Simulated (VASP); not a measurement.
# Ti32CuO64 (a cell with a defect) in VASP: single point with PBE

Aim: the single point of Ti32CuO64 (a cell with a defect) with PBE.

Program: VASP 6.6.1. These are calculated values, not measurements. Logs are shortened: lines on timing, memory, paths and dates and some standing lists are left out, and cuts for length are marked.

**1. The cell of the first run**

The cell holds a defect, 97 atoms: a = 11.017 Å, b = 11.017 Å, c = 13.134 Å, α = 53.41°, β = 53.41°, γ = 73.18°.

**2. Single point, PBE, collinear spin**

File INCAR:

```
SYSTEM = Ti32CuO64
ALGO = Normal
EDIFF = 1E-6
ENCUT = 520
GGA = PE
GGA_COMPAT = .False.
ISIF = 2
ISMEAR = -1
ISPIN = 2
LASPH = .True.
LCHARG = .True.
LELF = .True.
LMAXMIX = 4
LORBIT = 11
LREAL = Auto
LVHAR = .True.
LWAVE = .False.
MAGMOM = 0.01 0.01 0.01 0.01 0.01 0.01 0.01 0.01 0.01 0.01 0.01 0.01 0.01 0.01 0.01 0.01 0.01 0.01 0.01 0.01 0.01 0.01 0.01 0.01 0.01 0.01 0.01 0.01 0.01 0.01 0.01 0.01 0.01 0.01 0.01 0.01 0.01 0.01 0.01 0.01 0.01 0.01 0.01 0.01 0.01 0.01 0.01 0.01 0.01 0.01 0.01 0.01 0.01 0.01 0.01 0.01 0.01 0.01 0.01 0.01 0.01 0.01 0.01 0.01 0.01 0.01 0.01 0.01 0.01 0.01 0.01 0.01 0.01 0.01 0.01 0.01 0.01 0.01 0.01 0.01 0.01 0.01 0.01 0.01 0.01 0.01 0.01 0.01 0.01 0.01 0.01 0.01 0.01 0.01 0.01 0.01 0.01
NBANDS = 448
NCORE = 4
NELM = 200
NUPDOWN = 1.0
PREC = Accurate
SIGMA = 0.01
```

File KPOINTS:

```
k-points
0
Gamma
  1 1 1
  0 0 0
```

File POSCAR:

```
Ti32CuO64
1.0
    0.0000000000      9.2870779500      5.9273749100
    9.2870779500      0.0000000000      5.9273749100
    9.2870779500      9.2870779500      0.0000000000
Ti O Cu
32 64 1
Direct
    0.0083846025     -0.0079795328      0.2443978133
    0.2396944478      0.2534390294     -0.0024592257
    0.1241496207      0.1207900064      0.3702844763
    0.3693292472      0.3851499392      0.1232514143
   -0.0104271279      0.0077843053      0.7436435428
    0.2475766594      0.2544148706      0.4934254122
    0.1257362582      0.1244745050      0.8629818348
    0.3801629293      0.3698454753      0.6316945193
    0.0038648273      0.4980116434      0.2548750060
    0.2353910610      0.7563344649     -0.0023699739
    0.1347161757      0.6199580381      0.3722950742
    0.3795570425      0.8712691854      0.1114191315
    0.0033983454      0.4899935936      0.7597267234
    0.2493396019      0.7458539011      0.4883285901
    0.1199325757      0.6303582474      0.8688773653
    0.3627554354      0.8979815879      0.6271945844
    0.4871356533      0.0077793882      0.2500780361
    0.7415434718      0.2583327112      0.0058292796
    0.6385097505      0.1114207107      0.3722834236
    0.8742583159      0.3759570176      0.1370211253
    0.5084126437      0.0026422577      0.7412288541
    0.7573995594      0.2398452732      0.5094287221
    0.6126423698      0.1286615070      0.8866531109
    0.8705120746      0.3744881341      0.6353104323
    0.5057931049      0.4855668291      0.2607508003
    0.7528585496      0.7586717882     -0.0030631847
    0.6474589451      0.6128989897      0.3616023604
    0.8611637750      0.8886555223      0.1280147426
    0.4957567336      0.4999663461      0.7664445813
    0.7575378628      0.7374976520      0.5046406247
    0.6213808663      0.6295663258      0.8876498617
    0.8784865689      0.8631380384      0.6217698169
    0.1255488874      0.1249478372      0.2218369123
    0.3740294353      0.3755421824      0.4718135782
    0.0979558992      0.4028000079     -0.0008787556
    0.3473339742      0.1550260158      0.2478661555
    0.1512731121      0.3472561770      0.2513730184
    0.4021199444      0.0958289866      0.0012785218
    0.1252962215      0.1241637878      0.0279757773
    0.3758721711      0.3760649120      0.2762050520
    0.1254136346      0.1255812869      0.7206924326
    0.3741562941      0.3703935390      0.9770854062
    0.0971775301      0.4015366638      0.5001148616
    0.3466847456      0.1523246886      0.7499068901
    0.1527049437      0.3480352736      0.7504337018
    0.4055612399      0.1046275108      0.4985777202
    0.1281666520      0.1242385058      0.5253018590
    0.3768717002      0.3745336128      0.7776526892
    0.1259215398      0.6262188373      0.2216900575
    0.3648679804      0.8905125401      0.4709144952
    0.0972219989      0.9045354553     -0.0016694468
    0.3479519298      0.6523973125      0.2503546667
    0.1526604625      0.8461808610      0.2503403543
    0.4022784346      0.5982285504     -0.0008747832
    0.1253393668      0.6241107806      0.0286465272
    0.3762110332      0.8754717290      0.2772192527
    0.1246308403      0.6269801287      0.7210250315
    0.3754172250      0.8740691180      0.9722117135
    0.0955694369      0.9026365295      0.4982401585
    0.3451799420      0.6478581380      0.7573762178
    0.1500304971      0.8472695033      0.7531142859
    0.3977423615      0.5951494480      0.4996297769
    0.1202435364      0.6241342138      0.5286266500
    0.3728403114      0.8779351351      0.7778953729
    0.6256841069      0.1236958577      0.2232979995
    0.8743248731      0.3781573999      0.4722982593
    0.5959930492      0.4027853460      0.0011279215
    0.8501279591      0.1535149841      0.2487018402
    0.6544961520      0.3472979121      0.2498980014
    0.9034486446      0.1001468914     -0.0021854007
    0.6258184941      0.1258117078      0.0273245109
    0.8753391274      0.3756480486      0.2783443086
    0.6239196740      0.1243900023      0.7238843465
    0.8741982950      0.3752333864      0.9728503776
    0.5972737327      0.4001615721      0.4997416100
    0.8488360922      0.1545686342      0.7469626165
    0.6525298730      0.3457189454      0.7534984893
    0.9044990887      0.0989931976      0.4998512430
    0.6285543096      0.1245883662      0.5277736612
    0.8748959145      0.3758518638      0.7777742884
    0.6276654241      0.6231538867      0.2212758728
    0.8755733142      0.8759884071      0.4712003500
    0.5980359306      0.9026123555     -0.0002309989
    0.8542710519      0.6555816461      0.2415855840
    0.6527547485      0.8430966418      0.2509195875
    0.9022237879      0.5968126548      0.0010365320
    0.6240475659      0.6256476386      0.0281176289
    0.8737756625      0.8758079487      0.2773319364
    0.6256903646      0.6262587888      0.7212395382
    0.8743823081      0.8784244837      0.9692831690
    0.5929090975      0.9029588263      0.5033336664
    0.8459156175      0.6524169724      0.7508980498
    0.6523627923      0.8482062007      0.7495653567
    0.9048639045      0.5975207321      0.4997194392
    0.6399716424      0.6151836519      0.5241507067
    0.8742860323      0.8743119824      0.7776820121
    0.4582627288      0.7085988423      0.5412463795
```

Potentials or basis: VASP PAW PBE potentials, release 64 (Ti_sv, O, Cu).

The run is started by

```
$ cat potpaw_PBE.64/Ti_sv/POTCAR potpaw_PBE.64/O/POTCAR potpaw_PBE.64/Cu/POTCAR > POTCAR
$ mpirun -np 4 vasp_gam > vasp.out
```

OUTCAR:

```text
SYSTEM = Ti32CuO64
   EDIFF = 1E-6
   ENCUT = 520
   GGA = PE
   ISIF = 2
   ISMEAR = -1
   ISPIN = 2
   LASPH = .True.
   LORBIT = 11
   LREAL = Auto
   NELM = 200
   NUPDOWN = 1.0
   PREC = Accurate

 ion  position               nearest neighbor table
   1  0.008  0.992  0.244-  53 1.91  39 1.91  88 1.92  82 2.00  33 2.00  68 2.10
   2  0.240  0.253  0.998-  39 1.88  35 1.91  48 1.94  33 1.98  42 2.04  38 2.10
   3  0.124  0.121  0.370-  33 1.91  59 1.92  78 1.94  36 1.97  37 2.00  47 2.09
   4  0.369  0.385  0.123-  54 1.88  37 1.92  42 1.99  40 1.99  67 2.00  36 2.03
   5  0.990  0.008  0.744-  76 1.89  96 1.90  47 1.93  90 1.99  41 2.03  61 2.11  26 2.88
   6  0.248  0.254  0.493-  40 1.91  47 1.92  43 1.96  34 1.99  41 2.00  46 2.03  25 2.91
   7  0.126  0.124  0.863-  41 1.86  51 1.94  44 1.95  70 1.96  45 1.97  39 2.16
   8  0.380  0.370  0.632-  75 1.92  44 1.92  48 1.93  62 1.99  45 2.00  34 2.10
   9  0.004  0.498  0.255-  49 1.91  66 1.92  37 1.96  55 1.99  72 2.00  84 2.02  10 2.91
  10  0.235  0.756  0.998-  55 1.87  51 1.88  64 1.94  49 1.98  58 2.05  54 2.14   9 2.91
  11  0.135  0.620  0.372-  52 1.88  43 1.93  63 1.99  53 1.99  49 2.00  94 2.02
  12  0.380  0.871  0.111-  58 1.84  83 1.93  52 1.94  38 1.98  53 2.00  56 2.18
  13  0.003  0.490  0.760-  74 1.88  45 1.91  57 1.94  80 1.98  63 2.04  92 2.10
  14  0.249  0.746  0.488-  63 1.86  56 1.87  62 1.97  59 2.04  57 2.05  50 2.15  97 2.64
  15  0.120  0.630  0.869-  61 1.91  86 1.92  57 1.93  60 1.99  35 2.00  55 2.09
  16  0.363  0.898  0.627-  46 1.83  61 1.89  64 1.92  91 2.03  50 2.09  60 2.20  97 2.62
  17  0.487  0.008  0.250-  36 1.89  56 1.91  50 1.94  71 1.97  65 2.01  85 2.17
[... 75 lines left out ...]
  93  0.652  0.848  0.750-  31 1.93  21 1.96  32 1.99
  94  0.905  0.598  0.500-  30 1.89  24 1.97  11 2.02
  95  0.640  0.615  0.524-  97 1.91  30 1.94  27 2.10  29 2.14
  96  0.874  0.874  0.778-   5 1.90  26 1.93  32 2.10
  97  0.458  0.709  0.541-  50 1.91  95 1.91  62 2.01  60 2.01  27 2.62  16 2.62  14 2.64  29 2.65

  LATTYP: Found a body centered tetragonal cell.
 ALAT       =    13.1339115917
 C/A-ratio  =     0.9026061838

  Lattice vectors:

 A1 = (   0.0000000000,  -9.2870779500,  -5.9273749100)
 A2 = (   0.0000000000,   9.2870779500,  -5.9273749100)
 A3 = (   9.2870779500,   0.0000000000,   5.9273749100)

Analysis of symmetry for initial positions (statically):
=====================================================================
 Subroutine PRICEL returns:
 Original cell was already a primitive cell.

 Routine SETGRP: Setting up the symmetry group for a
 body centered tetragonal supercell.

 Subroutine GETGRP returns: Found  1 space group operations
 (whereof  1 operations were pure point group operations)
 out of a pool of 16 trial point group operations.
[... 339 lines left out ...]
  free energy    TOTEN  =      -858.81834710 eV

  energy without entropy =     -858.81279579  energy(sigma->0) =     -858.81557144

 E-fermi :   6.0801     XC(G=0): -11.3525

 val. band max:        6.6599120972   @ k =   0.0000   0.0000   0.0000
 cond. band min:       6.7104974896   @ k =   0.0000   0.0000   0.0000
 fundamental gap:      0.0505853924
 Fermi energy:         6.6849036734

 spin component 1

 k-point     1 :       0.0000    0.0000    0.0000
  band No.  band energies     occupation
      1     -52.1728      1.00000
      2     -52.1716      1.00000
      3     -52.1565      1.00000
      4     -52.1512      1.00000
      5     -52.1417      1.00000
      6     -52.1387      1.00000
[... 393 lines left out ...]
    400       7.0947      0.00000
    401       7.0982      0.00000
 Fermi energy:         6.0801419405

 spin component 2

 k-point     1 :       0.0000    0.0000    0.0000
  band No.  band energies     occupation
      1     -52.1362      1.00000
      2     -52.1342      1.00000
      3     -52.1203      1.00000
      4     -52.1155      1.00000
      5     -52.1032      1.00000
      6     -52.0990      1.00000
[... 393 lines left out ...]
    400       7.1201      0.00000
    401       7.1239      0.00000
 [bands above 401 left out]

------------------------ aborting loop because EDIFF is reached ----------------------------------------

  FORCE on cell =-STRESS in cart. coord.  units (eV):
  Direction    XX          YY          ZZ          XY          YZ          ZX
  --------------------------------------------------------------------------------------
  -------------------------------------------------------------------------------------
  Total       29.5977875     30.9737731     26.4390729      0.4828294      0.0258430      0.0235804
  in kB       46.3787730     48.5348978     41.4291698      0.7565779      0.0404951      0.0369497
  external PRESSURE =      45.4476136 kB  Pullay stress =       0.0000000 kB

 VOLUME and BASIS-vectors are now :
 -----------------------------------------------------------------------------
  energy-cutoff  :      520.00
  volume of cell :     1022.47
      direct lattice vectors                 reciprocal lattice vectors
     0.000000000  9.287077950  5.927374910    -0.053838247  0.053838247  0.084354374
     9.287077950  0.000000000  5.927374910     0.053838247 -0.053838247  0.084354374
     9.287077950  9.287077950  0.000000000     0.053838247  0.053838247 -0.084354374

 POSITION                                       TOTAL-FORCE (eV/Angst)
 -----------------------------------------------------------------------------------
     11.48271      2.34761      5.92978         0.026793     -0.003587     -0.015526
     11.61795     11.49030      2.92299         0.015411      0.035798      0.040979
      4.56065      4.59185      1.45185         0.013276      0.035099      0.031995
      4.72156      4.57464      4.47208        -0.005900      0.031995     -0.014054
      6.97857     16.09652      5.91171        -0.011426      0.028069      0.045102
      6.94525      6.88174      2.97549        -0.002039      0.039580      0.002286
[... 89 lines left out ...]
     15.34220     15.34196     10.36460        -0.046803     -0.043663     -0.021256
     11.60741      9.28252      6.91643         0.008136      0.011390     -0.080844
 -----------------------------------------------------------------------------------
    total drift:                               -0.005278      0.027905      0.027077

  FREE ENERGIE OF THE ION-ELECTRON SYSTEM (eV)
  ---------------------------------------------------
  free  energy   TOTEN  =      -858.8183470961 eV

  energy  without entropy=     -858.8127957922  energy(sigma->0) =     -858.81557144

 total charge

# of ion       s       p       d       tot
------------------------------------------
    1        2.219   6.290   1.725  10.234
    2        2.219   6.289   1.730  10.237
    3        2.219   6.291   1.715  10.226
    4        2.219   6.293   1.723  10.236
    5        2.219   6.290   1.740  10.249
    6        2.219   6.295   1.722  10.235
[... 89 lines left out ...]
   96        1.573   3.494   0.000   5.067
   97        0.380   0.461   9.279  10.121
--------------------------------------------------
tot        172.000 425.627  64.930 662.557

 magnetization (x)

# of ion       s       p       d       tot
------------------------------------------
    1        0.000   0.000   0.041   0.042
    2        0.000   0.000   0.038   0.039
    3        0.000   0.000   0.036   0.036
    4        0.000   0.000   0.033   0.033
    5        0.000   0.000   0.040   0.041
    6        0.000   0.000   0.038   0.039
[... 89 lines left out ...]
   96       -0.000  -0.003   0.000  -0.003
   97        0.000   0.000  -0.004  -0.004
--------------------------------------------------
tot          0.001  -0.139   1.022   0.884
```

It took 14 min on 4 MPI ranks of AMD EPYC 7R13 (Zen 3), shared host; peak memory 0.6 GiB.

Results:

| Item | Value |
| --- | --- |
| Free energy | -858.8183 eV |
| Pressure | 4.5 GPa |
| Largest force | 0.098 eV/Å |
| Net moment | 1.00 μB per cell |
| Site moments | Ti +0.04, +0.03, +0.02 (each value once); O -0.00; Cu -0.00 μB |
| Valence electrons inside the program's atomic spheres | Ti 10.23, 10.24, 10.25, 10.22, 10.26, 10.27, 10.28, 10.30 (each value once); O 5.07, 5.06, 5.08, 5.05, 5.09 (each value once); Cu 10.12 |

Forces on the atoms (eV/Å):
```
Ti   0.027 -0.004 -0.016
Ti   0.015  0.036  0.041
Ti   0.013  0.035  0.032
Ti  -0.006  0.032 -0.014
Ti  -0.011  0.028  0.045
Ti  -0.002  0.040  0.002
Ti   0.045  0.046  0.011
Ti  -0.010 -0.054  0.009
Ti   0.002 -0.035  0.002
Ti  -0.030  0.072  0.059
Ti  -0.011 -0.029 -0.042
Ti   0.042  0.009 -0.004
Ti  -0.001 -0.046  0.014
Ti   0.038  0.009 -0.002
Ti   0.010  0.043 -0.006
Ti  -0.057  0.009 -0.039
Ti  -0.023  0.062  0.051
Ti  -0.014 -0.003 -0.003
Ti   0.046 -0.016  0.021
Ti  -0.055 -0.050 -0.009
Ti   0.036 -0.003 -0.054
Ti   0.014 -0.033  0.040
Ti  -0.052  0.001  0.027
Ti  -0.004 -0.019  0.028
Ti   0.001 -0.044  0.040
Ti  -0.035  0.015 -0.055
Ti   0.068  0.001 -0.045
Ti  -0.057  0.022  0.005
Ti  -0.039  0.007 -0.001
Ti   0.035 -0.058  0.030
Ti  -0.058 -0.026 -0.015
Ti   0.045  0.000  0.005
O   -0.006 -0.002  0.003
O    0.033  0.032 -0.025
O   -0.001  0.001  0.005
O    0.009 -0.006  0.013
O    0.007 -0.008 -0.011
O    0.039 -0.046 -0.029
O   -0.058 -0.065 -0.003
O   -0.021 -0.023  0.021
O   -0.008 -0.010 -0.007
O    0.011  0.029 -0.044
O    0.000 -0.002 -0.013
O   -0.030  0.025 -0.018
O   -0.015  0.008  0.001
O    0.030 -0.034  0.059
O   -0.036 -0.032  0.002
O   -0.003  0.004  0.017
O    0.030  0.037  0.011
O    0.035 -0.015 -0.001
O    0.027 -0.024 -0.016
O   -0.037  0.049  0.012
O   -0.013  0.014 -0.002
O    0.034 -0.037  0.010
O   -0.035 -0.035 -0.029
O   -0.064 -0.068  0.017
O    0.004 -0.003  0.020
O   -0.020 -0.020 -0.002
O   -0.028  0.034  0.004
O    0.032  0.021 -0.014
O    0.035 -0.040  0.001
O   -0.035 -0.023 -0.018
O   -0.019 -0.038 -0.045
O   -0.013 -0.002  0.011
O    0.012  0.011 -0.012
O    0.041  0.032  0.000
O   -0.006  0.000  0.004
O   -0.031  0.030  0.023
O    0.002 -0.003 -0.019
O    0.039 -0.042  0.029
O    0.006  0.010  0.016
O    0.030  0.034 -0.007
O    0.046  0.047 -0.014
O    0.042  0.042 -0.009
O   -0.030  0.032  0.002
O    0.013 -0.019 -0.013
O    0.027 -0.032  0.004
O   -0.003 -0.001 -0.024
O   -0.037 -0.049  0.027
O    0.003 -0.002 -0.007
O   -0.002 -0.004  0.007
O   -0.002 -0.006  0.011
O   -0.009  0.014  0.009
O   -0.033  0.032  0.058
O    0.053 -0.046 -0.043
O    0.039 -0.035 -0.010
O    0.041  0.037 -0.006
O   -0.015 -0.020 -0.016
O    0.053  0.053  0.019
O    0.042  0.048  0.026
O   -0.056  0.051 -0.040
O   -0.036  0.036 -0.031
O    0.004 -0.008  0.015
O   -0.012  0.010  0.014
O   -0.040  0.013 -0.001
O   -0.047 -0.044 -0.021
Cu   0.008  0.011 -0.081
```

Caveat: the k points lie up to 0.71 Å⁻¹ apart; the total moment is fixed, so each spin has its own Fermi level and the state may be an excited one.
